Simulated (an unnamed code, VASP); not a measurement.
One calculation of Ni, two programs

The input POSCAR:

```
Ni
1.0
    3.1134122001      0.0000000000      0.0000000000
   -1.5567061001      2.6962940578      0.0000000000
    0.0000000000      0.0000000000      5.1371301302
Ni
4
Direct
    0.3333333333      0.6666666667      0.4375000000
    0.6666666667      0.3333333333      0.9375000000
    0.6666666667      0.3333333333      0.5625000000
    0.3333333333      0.6666666667      0.0625000000
```

Contents of INCAR.step1:

```
ALGO = Normal
EDIFF = 1E-5
ENCUT = 760
GGA = PE
GGA_COMPAT = F
ISMEAR = 0
ISPIN = 2
LASPH = T
LCHARG = F
LMAXMIX = 4
LREAL = F
LWAVE = T
MAGMOM = 2 2 2 2
NBANDS = 48
NELM = 200
PREC = Accurate
SIGMA = 0.1
```

The input INCAR.step2:

```
ALGO = Normal
EDIFF = 1E-6
ENCUT = 760
GGA_COMPAT = F
ISIF = 2
ISMEAR = 0
ISPIN = 2
ISTART = 1
LASPH = T
LCHARG = F
LMAXMIX = 4
LMIXTAU = T
LORBIT = 11
LREAL = F
LWAVE = F
MAGMOM = 2 2 2 2
METAGGA = R2SCAN
NBANDS = 48
NELM = 200
PREC = Accurate
SIGMA = 0.1
```

KPOINTS

```
k-points
0
Gamma
  6 6 4
```

Input for the unnamed code:

```yaml
crystal:
  lattice:
    - [3.1134122001, 0.0, 0.0]
    - [-1.5567061001, 2.6962940578, 0.0]
    - [0.0, 0.0, 5.1371301302]
  atoms:
    - { symbol: Ni, position: [0.3333333333, 0.6666666667, 0.4375], spin: 2.0 }
    - { symbol: Ni, position: [0.6666666667, 0.3333333333, 0.9375], spin: 2.0 }
    - { symbol: Ni, position: [0.6666666667, 0.3333333333, 0.5625], spin: 2.0 }
    - { symbol: Ni, position: [0.3333333333, 0.6666666667, 0.0625], spin: 2.0 }
basis:
  ecutwfc: 500
kpoints:
  mp_grid: { grid: [6, 6, 4] }
hamiltonian:
  xc: r2scan
scf:
  occupations: { method: gaussian, width: 0.1 }
  lower_state_search: "off"
output:
  forces: true
  stress: true
  eigenvalues: true
  populations: true
magnetization:
  spin_polarized: true
```

Alike in both runs: task single point; functional r2SCAN; k mesh 6 × 6 × 4; occupations gaussian, width 0.1 eV; collinear spin.

|  | VASP | unnamed code |
| --- | --- | --- |
| version | VASP 6.6.1 | unnamed code |
| potentials or method | VASP PAW PBE potentials, release 64 (Ni_sv_GW) | scalar-relativistic, plane waves, PAW |
| plane-wave cutoff (eV) | 760 | 500 |
| valence electrons in the cell | 72 | 72 |

```tsv
	VASP	unnamed code	unnamed code less VASP
gap on the k mesh at the Fermi level (eV)	none	none	-
rms of the force components (eV/Å)	0.141	0.134	-0.0069
net moment per atom (μB)	0.78	0.78	0.000
size of the moment on the site where the two differ most (μB)	0.80	0.81	+0.011
```

VASP's potentials were made for PBE, not for r2SCAN. Site moments also hang on the region over which each program counts them. Atom by atom the forces differ by 0.007 eV/Å (rms over components). A gap of «none» marks a metal or a gap that the smearing closes. The unnamed code's warnings: stability check not made.

The k mesh is coarse, so the values compare programs but aren't converged.
